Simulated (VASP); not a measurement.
# CaF2 (Fm-3m) in VASP: further runs

The runs below take CaF2 through single point, with PBE+D4.

Program: VASP 6.6.1. These are calculated values, not measurements. Logs are shortened: lines on timing, memory, paths and dates and some standing lists are left out, and cuts for length are marked.

**1. The cell of the first run**

Symmetry: Fm-3m, No. 225, cubic system. Conventional cell: a = 5.350 Å, b = 5.350 Å, c = 5.350 Å, α = 90.00°, β = 90.00°, γ = 90.00°. Ca (site symmetry m-3m) has 8 F at 2.32 Å within 3.1 Å. F (site symmetry -43m) has 4 Ca at 2.32 Å and 6 F at 2.68 Å within 3.1 Å.

**2. Single point, PBE+D4**

INCAR reads:

```
ALGO = Normal
EDIFF = 1E-6
ENCUT = 600
GGA = PE
GGA_COMPAT = F
ISIF = 2
ISMEAR = -1
IVDW = 13
LASPH = T
LCHARG = F
LREAL = F
LWAVE = F
NBANDS = 19
NELM = 120
PREC = Accurate
SIGMA = 0.05
```

KPOINTS reads:

```
k-points
0
Gamma
  8 8 8
```

POSCAR reads:

```
CaF2
1.0
    0.0000000000      2.6752496629      2.6752496629
    2.6752496629      0.0000000000      2.6752496629
    2.6752496629      2.6752496629      0.0000000000
Ca F
1 2
Direct
    0.0000000000      0.0000000000      0.0000000000
    0.7500000000      0.7500000000      0.7500000000
    0.2500000000      0.2500000000      0.2500000000
```

Potentials or basis: VASP PAW PBE potentials, release 64 (Ca_sv, F).

Started as:

```sh
$ cat potpaw_PBE.64/Ca_sv/POTCAR potpaw_PBE.64/F/POTCAR > POTCAR
$ mpirun -np 1 vasp_std > vasp.out
```

OUTCAR:

```text
EDIFF = 1E-6
   ENCUT = 600
   GGA = PE
   ISIF = 2
   ISMEAR = -1
   IVDW = 13
   LASPH = T
   LREAL = F
   NELM = 120
   PREC = Accurate

 ion  position               nearest neighbor table
   1  0.000  0.000  0.000-   2 2.32   2 2.32   2 2.32   2 2.32   3 2.32   3 2.32   3 2.32   3 2.32

   2  0.750  0.750  0.750-   1 2.32   1 2.32   1 2.32   1 2.32
   3  0.250  0.250  0.250-   1 2.32   1 2.32   1 2.32   1 2.32

  LATTYP: Found a face centered cubic cell.
 ALAT       =     5.3504993258

  Lattice vectors:

 A1 = (   0.0000000000,   2.6752496629,   2.6752496629)
 A2 = (   2.6752496629,   0.0000000000,   2.6752496629)
 A3 = (   2.6752496629,   2.6752496629,   0.0000000000)

Analysis of symmetry for initial positions (statically):
=====================================================================
 Subroutine PRICEL returns:
 Original cell was already a primitive cell.

 Routine SETGRP: Setting up the symmetry group for a
 face centered cubic supercell.

 Subroutine GETGRP returns: Found 48 space group operations
 (whereof 48 operations were pure point group operations)
 out of a pool of 48 trial point group operations.

The static configuration has the point symmetry O_h .

Analysis of symmetry for dynamics (positions and initial velocities):
=====================================================================
 Subroutine PRICEL returns:
 Original cell was already a primitive cell.

 Routine SETGRP: Setting up the symmetry group for a
 face centered cubic supercell.

 Subroutine GETGRP returns: Found 48 space group operations
 (whereof 48 operations were pure point group operations)
 out of a pool of 48 trial point group operations.

The dynamic configuration has the point symmetry O_h .

 Subroutine INISYM returns: Found 48 space group operations
 (whereof 48 operations are pure point group operations),
 and found     1 'primitive' translations

----------------------------------------------------------------------------------------

                                     Primitive cell

  volume of cell :      38.2933

  direct lattice vectors                    reciprocal lattice vectors
     0.000000000  2.675249663  2.675249663    -0.186898444  0.186898444  0.186898444
     2.675249663  0.000000000  2.675249663     0.186898444 -0.186898444  0.186898444
     2.675249663  2.675249663  0.000000000     0.186898444  0.186898444 -0.186898444

  length of vectors
     3.783374356  3.783374356  3.783374356     0.323717601  0.323717601  0.323717601

  position of ions in fractional coordinates (direct lattice)
     0.000000000  0.000000000  0.000000000
     0.750000000  0.750000000  0.750000000
     0.250000000  0.250000000  0.250000000

  ion indices of the primitive-cell ions
   primitive index   ion index
                 1           1
                 2           2
                 3           3

----------------------------------------------------------------------------------------

 KPOINTS: k-points

Automatic generation of k-mesh.
 Grid dimensions read from file:
 generate k-points for:    8    8    8

 Generating k-lattice:

  Cartesian coordinates                     Fractional coordinates (reciprocal lattice)
    -0.023362306  0.023362306  0.023362306     0.125000000  0.000000000  0.000000000
     0.023362306 -0.023362306  0.023362306     0.000000000  0.125000000  0.000000000
     0.023362306  0.023362306 -0.023362306     0.000000000  0.000000000  0.125000000

  Length of vectors
     0.040464700  0.040464700  0.040464700

  Shift w.r.t. Gamma in fractional coordinates (k-lattice)
     0.000000000  0.000000000  0.000000000

 Subroutine IBZKPT returns following result:
 ===========================================

 Found     29 irreducible k-points:

 Following reciprocal coordinates:
            Coordinates               Weight
  0.000000  0.000000  0.000000      1.000000
  0.125000  0.000000  0.000000      8.000000
  0.250000  0.000000  0.000000      8.000000
  0.375000  0.000000  0.000000      8.000000
  0.500000  0.000000  0.000000      4.000000
  0.125000  0.125000  0.000000      6.000000
[... 16 lines left out ...]
  0.500000  0.250000  0.125000     48.000000
 -0.375000  0.250000  0.125000     24.000000
 [... further k-points ...]
   k-points           NKPTS =     29   k-points in BZ     NKDIM =     29   number of bands    NBANDS=     19
   number of dos      NEDOS =    301   number of ions     NIONS =      3
   total plane-waves  NPLWV =  27000
   dimension x,y,z NGX =    30 NGY =   30 NGZ =   30
   dimension x,y,z NGXF=    60 NGYF=   60 NGZF=   60
   ions per type =               1   2
   NGX,Y,Z   is equivalent  to a cutoff of  13.18, 13.18, 13.18 a.u.
   NGXF,Y,Z  is equivalent  to a cutoff of  26.36, 26.36, 26.36 a.u.
 SYSTEM =  unknown system
   PREC   = accura    normal or accurate (medium, high low for compatibility)
   ISTART =      0    job   : 0-new  1-cont  2-samecut
   ICHARG =      2    charge: 1-file 2-atom 10-const
   ISPIN  =      1    spin polarized calculation?
   LNONCOLLINEAR =      F non collinear calculations
   LSORBIT =      F    spin-orbit coupling
   LASPH  =      T    aspherical Exc in radial PAW
   ENCUT  =  600.0 eV  44.10 Ry    6.64 a.u.   7.56  7.56  7.56*2*pi/ulx,y,z
   NELM   =    120;   NELMIN=  2; NELMDL= -5     # of ELM steps
   EDIFF  = 0.1E-05   stopping-criterion for ELM
   LREAL  =      F    real-space projection
   EDIFFG = 0.1E-04   stopping-criterion for IOM
   NSW    =      0    number of steps for IOM
   IBRION =     -1    ionic relax: 0-MD 1-quasi-New 2-CG
   NFREE  =      0    steps in history (QN), initial steepest desc. (CG)
   ISIF   =      2    stress and relaxation
   ISYM   =      2    0-nonsym 1-usesym 2-fastsym
   POTIM  = 0.5000    time-step for ionic-motion
   TEBEG  =    0.0;   TEEND  =   0.0 temperature during run
   PSTRESS=    0.0 pullay stress
   NELECT =      24.0000    total number of electrons
   NUPDOWN=      -1.0000    fix difference up-down
   EMIN   =  10.00;   EMAX   =-10.00  energy-range for DOS
   EFERMI =   0.00;   METHOD = LEGACY
   ISMEAR =    -1;   SIGMA  =   0.05  broadening in eV -4-tet -1-fermi 0-gaus
   EFERMI_NEDOS =   21; number of points for ismear=-14 and -15
   IALGO  =     38    algorithm
   IMIX   =      4    mixing-type and parameters
     AMIX     =   0.40;   BMIX     =  1.00
     AMIX_MAG =   1.60;   BMIX_MAG =  1.00
  volume/ion in A,a.u.               =      12.76        86.14
  Fermi-wavevector in a.u.,A,eV,Ry     =   1.400998  2.647503 26.705462  1.962796
  Thomas-Fermi vector in A             =   2.523903
   LORBIT       =      0    0 simple, 1 ext, 2 COOP (PROOUT), +10 PAW based schemes
   GGA     = PE    functional components
   LHFCALC =     F    Hartree Fock is set to
   AEXX    =    0.0000 exact exchange contribution
   IVDW    =    13    specifies the selected vdW correction
   LEPSILON=     F    determine dielectric tensor
   LRPA    =     F    only Hartree local field effects (RPA)
 non-spin polarized calculation
  energy-cutoff  :      600.00
  volume of cell :       38.29
 maximum number of plane-waves:      1303
   NGX = 15   NGY = 15   NGZ = 15

 number of electron      23.9999990 magnetization

 Free energy of the ion-electron system (eV)
  ---------------------------------------------------
  ext. energy  EPLUGINS =         0.00000000
  ---------------------------------------------------
  free energy    TOTEN  =       -17.24495697 eV

  energy without entropy =      -17.24495697  energy(sigma->0) =      -17.24495697

 E-fermi :   0.3908     XC(G=0):  -9.9428

 val. band max:       -0.6272431602   @ k =   0.5000   0.5000   0.0000
 cond. band min:       7.0280572882   @ k =   0.0000   0.0000   0.0000
 fundamental gap:      7.6553004484
 Fermi energy:         0.3908446681

 k-point     1 :       0.0000    0.0000    0.0000
  band No.  band energies     occupation
      1     -36.3596      2.00000
      2     -20.7182      2.00000
      3     -19.8491      2.00000
      4     -17.2968      2.00000
      5     -17.2968      2.00000
      6     -17.2968      2.00000
[... 11 lines left out ...]
     18      11.0971      0.00000
     19      16.8461      0.00000

 k-point     2 :       0.1250    0.0000    0.0000
  band No.  band energies     occupation
      1     -36.3527      2.00000
      2     -20.7637      2.00000
      3     -19.8952      2.00000
      4     -17.3049      2.00000
      5     -17.3049      2.00000
      6     -17.2209      2.00000
[... 11 lines left out ...]
     18      11.0496      0.00000
     19      16.1415      0.00000

 k-point     3 :       0.2500    0.0000    0.0000
  band No.  band energies     occupation
      1     -36.3360      2.00000
      2     -20.8416      2.00000
      3     -20.0427      2.00000
      4     -17.3243      2.00000
      5     -17.3243      2.00000
      6     -17.0277      2.00000
[... 11 lines left out ...]
     18      10.9360      0.00000
     19      14.8829      0.00000

 k-point     4 :       0.3750    0.0000    0.0000
  band No.  band energies     occupation
      1     -36.3192      2.00000
      2     -20.8728      2.00000
      3     -20.2382      2.00000
      4     -17.3434      2.00000
      5     -17.3434      2.00000
      6     -16.8260      2.00000
[... 407 lines left out ...]
     18      11.0682      0.00000
     19      15.4256      0.00000

 k-point    23 :       0.5000    0.2500    0.1250
  band No.  band energies     occupation
      1     -36.3100      2.00000
      2     -20.8634      2.00000
      3     -20.3776      2.00000
      4     -17.3747      2.00000
      5     -17.1791      2.00000
      6     -16.8614      2.00000
[... 11 lines left out ...]
     18      11.7577      0.00000
     19      14.7982      0.00000

 k-point    24 :      -0.3750    0.2500    0.1250
  band No.  band energies     occupation
      1     -36.3044      2.00000
      2     -20.7904      2.00000
      3     -20.5347      2.00000
      4     -17.3844      2.00000
      5     -17.1257      2.00000
      6     -16.8390      2.00000
[... 11 lines left out ...]
     18      12.3355      0.00000
     19      14.3319      0.00000

 [... further k-points ...]

------------------------ aborting loop because EDIFF is reached ----------------------------------------

  DFT-D4 for vdW energy calculation

  Edisp (eV):   -0.32743

  FORCE on cell =-STRESS in cart. coord.  units (eV):
  Direction    XX          YY          ZZ          XY          YZ          ZX
  --------------------------------------------------------------------------------------
  -------------------------------------------------------------------------------------
  Total       1.73854     1.73854     1.73854     0.00000     0.00000    -0.00000
  in kB      72.73994    72.73994    72.73994     0.00000     0.00000    -0.00000
  external pressure =       72.74 kB  Pullay stress =        0.00 kB

 VOLUME and BASIS-vectors are now :
 -----------------------------------------------------------------------------
  energy-cutoff  :      600.00
  volume of cell :       38.29
      direct lattice vectors                 reciprocal lattice vectors
     0.000000000  2.675249663  2.675249663    -0.186898444  0.186898444  0.186898444
     2.675249663  0.000000000  2.675249663     0.186898444 -0.186898444  0.186898444
     2.675249663  2.675249663  0.000000000     0.186898444  0.186898444 -0.186898444

 POSITION                                       TOTAL-FORCE (eV/Angst)
 -----------------------------------------------------------------------------------
      0.00000      0.00000      0.00000         0.000000      0.000000      0.000000
      4.01287      4.01287      4.01287        -0.000000     -0.000000     -0.000000
      1.33762      1.33762      1.33762        -0.000000      0.000000      0.000000
 -----------------------------------------------------------------------------------
    total drift:                                0.000000     -0.000000      0.000000

  FREE ENERGIE OF THE ION-ELECTRON SYSTEM (eV)
  ---------------------------------------------------
  free  energy   TOTEN  =       -17.5723906108 eV

  energy  without entropy=      -17.5723906107  energy(sigma->0) =      -17.57239061
```

It took 48 s on 1 thread of Intel Xeon 8259CL, shared host; peak memory 0.18 GiB.

Results:

```yaml
Free_energy: -17.5724 eV
Pressure: 7.3 GPa
Band_gap_on_the_k_mesh: 7.66 eV (least direct gap 7.92 eV)
Dispersion_energy_per_atom: -0.109 eV
```

Caveat: the cell stands under pressure. A k mesh can miss the band edges.

**3. Single point, PBE+D4**

This run uses another cell than the first one, of 13.04 Å³/atom.

INCAR reads:

```
SYSTEM = CaF2
PREC = Accurate
ENCUT = 600
EDIFF = 1E-6
ISMEAR = -1
SIGMA = 0.05
LREAL = .FALSE.
LASPH = .TRUE.
NELM = 120
ALGO = Normal
ISIF = 2
LWAVE = .FALSE.
LCHARG = .FALSE.
GGA = PE
IVDW = 13
NBANDS = 19
GGA_COMPAT = .FALSE.
```

KPOINTS reads:

```
regular mesh
0
G
  8 8 8
  0 0 0
```

POSCAR reads:

```
CaF2
1.0
    0.0000000000      2.6940900700      2.6940900700
    2.6940900700      0.0000000000      2.6940900700
    2.6940900700      2.6940900700      0.0000000000
Ca F
1 2
Direct
    0.0000000000      0.0000000000      0.0000000000
    0.7500000000      0.7500000000      0.7500000000
    0.2500000000      0.2500000000      0.2500000000
```

Potentials or basis: VASP PAW PBE potentials, release 64 (Ca_sv, F).

Started as:

```sh
$ cat potpaw_PBE.64/Ca_sv/POTCAR potpaw_PBE.64/F/POTCAR > POTCAR
$ mpirun -np 1 vasp_std > vasp.out
```

Run time: 47 s. Hardware: 1 thread of Intel Xeon 8259CL, shared host; peak memory 0.18 GiB.

It converged, with:

```
Free energy                : -17.6055 eV
Pressure                   : 5.0 GPa
Band gap on the k mesh     : 7.53 eV (least direct gap 7.79 eV)
Dispersion energy per atom : -0.107 eV
```

Levels at points of the mesh, in eV from the valence-band top:
| k point | band 8 | band 9 | band 10 | band 11 | band 12 | band 13 | band 14 | band 15 | band 16 | band 17 |
| --- | --- | --- | --- | --- | --- | --- | --- | --- | --- | --- |
| (0.00, 0.00, 0.00) | -2.24 | -2.24 | -0.26 | -0.26 | -0.26 | 7.53 | 9.33 | 9.33 | 11.55 | 11.55 |
| (0.50, 0.00, 0.00) | -1.61 | -1.34 | -1.29 | -0.86 | -0.86 | 9.56 | 9.56 | 10.01 | 10.94 | 11.25 |
| (0.50, 0.50, 0.00) | -1.70 | -1.70 | -0.39 | -0.39 | 0.00 | 8.23 | 9.76 | 10.31 | 11.14 | 11.14 |

Caveat: the cell stands under pressure. A k mesh can miss the band edges.
